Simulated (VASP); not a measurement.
A run of VASP 6.6.1 is set up as follows.

The input INCAR:

```
PREC = Accurate
ENCUT = 400
EDIFF = 1E-6
ISMEAR = 0
SIGMA = 0.04
LREAL = False
LASPH = True
NELM = 120
ALGO = Normal
ISIF = 2
LWAVE = False
LCHARG = False
LDIPOL = True
IDIPOL = 3
DIPOL = 0.5 0.5 0.374
GGA = CA
NBANDS = 20
GGA_COMPAT = False
NELMDL = -8
```

The input KPOINTS:

```
regular mesh
0
Gamma
  12 12 1
```

The input POSCAR:

```
MoS2
1.0
    3.1506981807      0.0000000000      0.0000000000
   -1.5753490903      2.7285846641      0.0000000000
    0.0000000000      0.0000000000     24.3200000000
S Mo
2 1
Direct
    0.6666666667      0.3333333333      0.3108929957
    0.6666666667      0.3333333333      0.4377953341
    0.3333333333      0.6666666667      0.3742790787
```

Potentials or basis: VASP PAW LDA potentials, release 64 (S, Mo_sv).

Command:

```sh
$ cat potpaw_LDA.64/S/POTCAR potpaw_LDA.64/Mo_sv/POTCAR > POTCAR
$ mpirun -np 1 vasp_std > vasp.out
```

Question: Predict the band gap on the k mesh.

Answer: 1.73 eV, indirect (least direct gap 1.75 eV).

Question: What does it give for the largest force?

Answer: 0.050 eV/Å.

Forces in eV/Å, atoms in the order of the input:
```
S    0.000  0.000 -0.021
S    0.000  0.000 -0.029
Mo   0.000  0.000  0.050
```

The LDA single point behind this (3 atoms in its input) needed 48 s of wall time on one MPI rank of Intel Xeon 6975P-C (Granite Rapids). The host was shared with other jobs.
